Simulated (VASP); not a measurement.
# CaO (R3m) in VASP: a series of runs

Runs on CaO. Level: PBE. Tasks: single point.

All numbers are computed with VASP 6.6.1; they aren't measurements. Logs are shortened: lines on timing, memory, paths and dates and some standing lists are left out, and cuts for length are marked.

### 1 The cell of the first run

The structure is trigonal, space group R3m (No. 160). Conventional cell: a = 3.350 Å, b = 3.350 Å, c = 17.480 Å, α = 90.00°, β = 90.00°, γ = 120.00°. Within 3.2 Å of Ca (site symmetry 3m) lie 6 O at 2.40 to 2.41 Å and 1 Ca at 2.96 Å. Within 3.2 Å of Ca (site symmetry 3m) lie 6 O at 2.41 to 2.46 Å and 1 Ca at 2.96 Å. Within 3.2 Å of O (site symmetry 3m) lie 6 Ca at 2.40 to 2.41 Å and 1 O at 2.96 Å. O (site symmetry 3m) has 6 Ca at 2.41 to 2.46 Å and 1 O at 2.96 Å within 3.2 Å.

### 2 Single point, PBE

INCAR

```
PREC = Accurate
ENCUT = 520
EDIFF = 1E-7
ISMEAR = 0
SIGMA = 0.02
LREAL = False
LASPH = True
NELM = 100
ALGO = Normal
ISIF = 2
LWAVE = False
LCHARG = False
GGA = PE
NBANDS = 24
```

KPOINTS

```
regular mesh
0
Gamma
  12 12 12
```

POSCAR

```
CaO
1.0
    1.6747839569      0.9669369684      5.8266790096
   -1.6747839569      0.9669369684      5.8266790096
    0.0000000000     -1.9338739368      5.8266790096
Ca O
2 2
Direct
    0.5844611972      0.5844611972      0.5844611972
    0.4149341042      0.4149341042      0.4149341042
    0.9988887555      0.9988887555      0.9988887555
    0.1683826130      0.1683826130      0.1683826130
```

Potentials or basis: VASP PAW PBE potentials, release 64 (Ca_sv, O).

Run with:

```console
$ cat potpaw_PBE.64/Ca_sv/POTCAR potpaw_PBE.64/O/POTCAR > POTCAR
$ mpirun -np 1 vasp_std > vasp.out
```

OUTCAR:

```text
PREC = Accurate
   ENCUT = 520
   EDIFF = 1E-7
   ISMEAR = 0
   LREAL = False
   LASPH = True
   NELM = 100
   ISIF = 2
   GGA = PE

 ion  position               nearest neighbor table
   1  0.584  0.584  0.584-   3 2.40   3 2.40   3 2.40   4 2.41   4 2.41   4 2.41   2 2.96
   2  0.415  0.415  0.415-   3 2.41   3 2.41   3 2.41   4 2.46   4 2.46   4 2.46   1 2.96
   3  0.999  0.999  0.999-   1 2.40   1 2.40   1 2.40   2 2.41   2 2.41   2 2.41
   4  0.168  0.168  0.168-   1 2.41   1 2.41   1 2.41   2 2.46   2 2.46   2 2.46

  LATTYP: Found a trigonal (rhomboedric) cell.
 ALAT       =     6.1392228078
 COS(alpha) =     0.8511596135

  Lattice vectors:

 A1 = (   1.6747839569,   0.9669369684,   5.8266790096)
 A2 = (  -1.6747839569,   0.9669369684,   5.8266790096)
 A3 = (   0.0000000000,  -1.9338739368,   5.8266790096)

Analysis of symmetry for initial positions (statically):
=====================================================================
 Subroutine PRICEL returns:
 Original cell was already a primitive cell.

 Routine SETGRP: Setting up the symmetry group for a
 trigonal (rhombohedral) supercell.

 Subroutine GETGRP returns: Found  6 space group operations
 (whereof  6 operations were pure point group operations)
 out of a pool of 12 trial point group operations.

The static configuration has the point symmetry C_3v.

Analysis of symmetry for dynamics (positions and initial velocities):
=====================================================================
 Subroutine PRICEL returns:
 Original cell was already a primitive cell.

 Routine SETGRP: Setting up the symmetry group for a
 trigonal (rhombohedral) supercell.

 Subroutine GETGRP returns: Found  6 space group operations
 (whereof  6 operations were pure point group operations)
 out of a pool of 12 trial point group operations.

The dynamic configuration has the point symmetry C_3v.

 Subroutine INISYM returns: Found  6 space group operations
 (whereof  6 operations are pure point group operations),
 and found     1 'primitive' translations

----------------------------------------------------------------------------------------

                                     Primitive cell

  volume of cell :      56.6147

  direct lattice vectors                    reciprocal lattice vectors
     1.674783957  0.966936968  5.826679010     0.298545969  0.172365596  0.057208117
    -1.674783957  0.966936968  5.826679010    -0.298545969  0.172365596  0.057208117
     0.000000000 -1.933873937  5.826679010     0.000000000 -0.344731192  0.057208117

  length of vectors
     6.139222808  6.139222808  6.139222808     0.349445794  0.349445794  0.349445794

  position of ions in fractional coordinates (direct lattice)
     0.584461197  0.584461197  0.584461197
     0.414934104  0.414934104  0.414934104
     0.998888755  0.998888755  0.998888755
     0.168382613  0.168382613  0.168382613

  ion indices of the primitive-cell ions
   primitive index   ion index
                 1           1
                 2           2
                 3           3
                 4           4

----------------------------------------------------------------------------------------

 KPOINTS: regular mesh

Automatic generation of k-mesh.
 Grid dimensions read from file:
 generate k-points for:   12   12   12

 Generating k-lattice:

  Cartesian coordinates                     Fractional coordinates (reciprocal lattice)
     0.024878831  0.014363800  0.004767343     0.083333333 -0.000000000  0.000000000
    -0.024878831  0.014363800  0.004767343    -0.000000000  0.083333333  0.000000000
     0.000000000 -0.028727599  0.004767343     0.000000000  0.000000000  0.083333333

  Length of vectors
     0.029120483  0.029120483  0.029120483

  Shift w.r.t. Gamma in fractional coordinates (k-lattice)
     0.000000000  0.000000000  0.000000000

 Subroutine IBZKPT returns following result:
 ===========================================

 Found    189 irreducible k-points:

 Following reciprocal coordinates:
            Coordinates               Weight
  0.000000  0.000000  0.000000      1.000000
  0.083333 -0.000000  0.000000      6.000000
  0.166667  0.000000  0.000000      6.000000
  0.250000 -0.000000  0.000000      6.000000
  0.333333 -0.000000 -0.000000      6.000000
  0.416667  0.000000  0.000000      6.000000
[... 16 lines left out ...]
  0.500000  0.166667  0.000000     12.000000
 -0.416667  0.166667  0.000000     12.000000
 [... further k-points ...]
   k-points           NKPTS =    189   k-points in BZ     NKDIM =    189   number of bands    NBANDS=     24
   number of dos      NEDOS =    301   number of ions     NIONS =      4
   total plane-waves  NPLWV = 110592
   dimension x,y,z NGX =    48 NGY =   48 NGZ =   48
   dimension x,y,z NGXF=    96 NGYF=   96 NGZF=   96
   ions per type =               2   2
   NGX,Y,Z   is equivalent  to a cutoff of  13.00, 13.00, 13.00 a.u.
   NGXF,Y,Z  is equivalent  to a cutoff of  26.00, 26.00, 26.00 a.u.
 SYSTEM =  unknown system
   PREC   = accura    normal or accurate (medium, high low for compatibility)
   ISTART =      0    job   : 0-new  1-cont  2-samecut
   ICHARG =      2    charge: 1-file 2-atom 10-const
   ISPIN  =      1    spin polarized calculation?
   LNONCOLLINEAR =      F non collinear calculations
   LSORBIT =      F    spin-orbit coupling
   LASPH  =      T    aspherical Exc in radial PAW
   ENCUT  =  520.0 eV  38.22 Ry    6.18 a.u.  11.41 11.41 11.41*2*pi/ulx,y,z
   NELM   =    100;   NELMIN=  2; NELMDL= -5     # of ELM steps
   EDIFF  = 0.1E-06   stopping-criterion for ELM
   LREAL  =      F    real-space projection
   EDIFFG = 0.1E-05   stopping-criterion for IOM
   NSW    =      0    number of steps for IOM
   IBRION =     -1    ionic relax: 0-MD 1-quasi-New 2-CG
   NFREE  =      0    steps in history (QN), initial steepest desc. (CG)
   ISIF   =      2    stress and relaxation
   ISYM   =      2    0-nonsym 1-usesym 2-fastsym
   POTIM  = 0.5000    time-step for ionic-motion
   TEBEG  =    0.0;   TEEND  =   0.0 temperature during run
   PSTRESS=    0.0 pullay stress
   NELECT =      32.0000    total number of electrons
   NUPDOWN=      -1.0000    fix difference up-down
   EMIN   =  10.00;   EMAX   =-10.00  energy-range for DOS
   EFERMI =   0.00;   METHOD = LEGACY
   ISMEAR =     0;   SIGMA  =   0.02  broadening in eV -4-tet -1-fermi 0-gaus
   EFERMI_NEDOS =   21; number of points for ismear=-14 and -15
   IALGO  =     38    algorithm
   IMIX   =      4    mixing-type and parameters
     AMIX     =   0.40;   BMIX     =  1.00
     AMIX_MAG =   1.60;   BMIX_MAG =  1.00
  volume/ion in A,a.u.               =      14.15        95.51
  Fermi-wavevector in a.u.,A,eV,Ry     =   1.353573  2.557882 24.928053  1.832160
  Thomas-Fermi vector in A             =   2.480817
   LORBIT       =      0    0 simple, 1 ext, 2 COOP (PROOUT), +10 PAW based schemes
   GGA     = PE    functional components
   LHFCALC =     F    Hartree Fock is set to
   AEXX    =    0.0000 exact exchange contribution
   IVDW    =     0    specifies the selected vdW correction
   LEPSILON=     F    determine dielectric tensor
   LRPA    =     F    only Hartree local field effects (RPA)
 non-spin polarized calculation
 Gauss-broadening in eV      SIGMA  =   0.02
  energy-cutoff  :      520.00
  volume of cell :       56.61
 maximum number of plane-waves:      1549
 NGX is ok and might be reduce to    48

 number of electron      32.0000001 magnetization

 Free energy of the ion-electron system (eV)
  ---------------------------------------------------
  ext. energy  EPLUGINS =         0.00000000
  ---------------------------------------------------
  free energy    TOTEN  =       -25.06386993 eV

  energy without entropy =      -25.06386993  energy(sigma->0) =      -25.06386993

 E-fermi :   2.5625     XC(G=0): -10.3645

 val. band max:        2.4667087932   @ k =   0.0000   0.0000   0.0000
 cond. band min:       6.1563921782   @ k =   0.5000   0.5000   0.0000
 fundamental gap:      3.6896833849
 Fermi energy:         2.5624720717

 k-point     1 :       0.0000    0.0000    0.0000
  band No.  band energies     occupation
      1     -35.7703      2.00000
      2     -35.3480      2.00000
      3     -17.5059      2.00000
      4     -16.5822      2.00000
      5     -16.5822      2.00000
      6     -16.2698      2.00000
[... 16 lines left out ...]
     23       9.6751      0.00000
     24      10.3375      0.00000

 k-point     2 :       0.0833   -0.0000    0.0000
  band No.  band energies     occupation
      1     -35.7651      2.00000
      2     -35.3432      2.00000
      3     -17.4737      2.00000
      4     -16.6389      2.00000
      5     -16.5904      2.00000
      6     -16.2721      2.00000
[... 16 lines left out ...]
     23       9.8466      0.00000
     24      10.3500      0.00000

 k-point     3 :       0.1667    0.0000    0.0000
  band No.  band energies     occupation
      1     -35.7508      2.00000
      2     -35.3301      2.00000
      3     -17.3839      2.00000
      4     -16.7944      2.00000
      5     -16.6128      2.00000
      6     -16.3631      2.00000
[... 16 lines left out ...]
     23      10.1179      0.00000
     24      10.3719      0.00000
[... 514 lines left out ...]
 k-point    23 :       0.5000    0.1667    0.0000
  band No.  band energies     occupation
      1     -35.6915      2.00000
      2     -35.2762      2.00000
      3     -17.3076      2.00000
      4     -16.9578      2.00000
      5     -16.7982      2.00000
      6     -16.6957      2.00000
[... 16 lines left out ...]
     23      11.0603      0.00000
     24      11.3975      0.00000

 k-point    24 :      -0.4167    0.1667    0.0000
  band No.  band energies     occupation
      1     -35.6872      2.00000
      2     -35.2717      2.00000
      3     -17.3418      2.00000
      4     -16.9284      2.00000
      5     -16.8137      2.00000
      6     -16.7194      2.00000
[... 16 lines left out ...]
     23      11.2345      0.00000
     24      11.4730      0.00000

 [... further k-points ...]

------------------------ aborting loop because EDIFF is reached ----------------------------------------

  FORCE on cell =-STRESS in cart. coord.  units (eV):
  Direction    XX          YY          ZZ          XY          YZ          ZX
  --------------------------------------------------------------------------------------
  -------------------------------------------------------------------------------------
  Total        0.1789985      0.1789985      0.2082907      0.0000000      0.0000000     -0.0000000
  in kB        5.0655971      5.0655971      5.8945568      0.0000000      0.0000000     -0.0000000
  external PRESSURE =       5.3419170 kB  Pullay stress =       0.0000000 kB

 VOLUME and BASIS-vectors are now :
 -----------------------------------------------------------------------------
  energy-cutoff  :      520.00
  volume of cell :       56.61
      direct lattice vectors                 reciprocal lattice vectors
     1.674783957  0.966936968  5.826679010     0.298545969  0.172365596  0.057208117
    -1.674783957  0.966936968  5.826679010    -0.298545969  0.172365596  0.057208117
     0.000000000 -1.933873937  5.826679010     0.000000000 -0.344731192  0.057208117

 POSITION                                       TOTAL-FORCE (eV/Angst)
 -----------------------------------------------------------------------------------
      0.00000      0.00000     10.21640         0.000000      0.000000      0.001655
      0.00000      0.00000      7.25306         0.000000      0.000000      0.004596
      0.00000      0.00000     17.46061         0.000000     -0.000000      0.002451
      0.00000      0.00000      2.94333         0.000000      0.000000     -0.008701
 -----------------------------------------------------------------------------------
    total drift:                                0.000000      0.000000     -0.000236

  FREE ENERGIE OF THE ION-ELECTRON SYSTEM (eV)
  ---------------------------------------------------
  free  energy   TOTEN  =       -25.0638699268 eV

  energy  without entropy=      -25.0638699268  energy(sigma->0) =      -25.06386993
```

It took 11 min on 1 thread of AMD EPYC 7R13 (Zen 3), shared host; peak memory 0.45 GiB.

Results:

```yaml
Free_energy: -25.0639 eV
Pressure: 0.5 GPa
Largest_force: 0.009 eV/Å
Band_gap_on_the_k_mesh: 3.69 eV (least direct gap 4.00 eV)
```

Forces in eV/Å, atoms in the order of the input:
```
Ca   0.000  0.000  0.002
Ca   0.000  0.000  0.005
O    0.000  0.000  0.002
O    0.000  0.000 -0.009
```

[end of part 1 of 2]
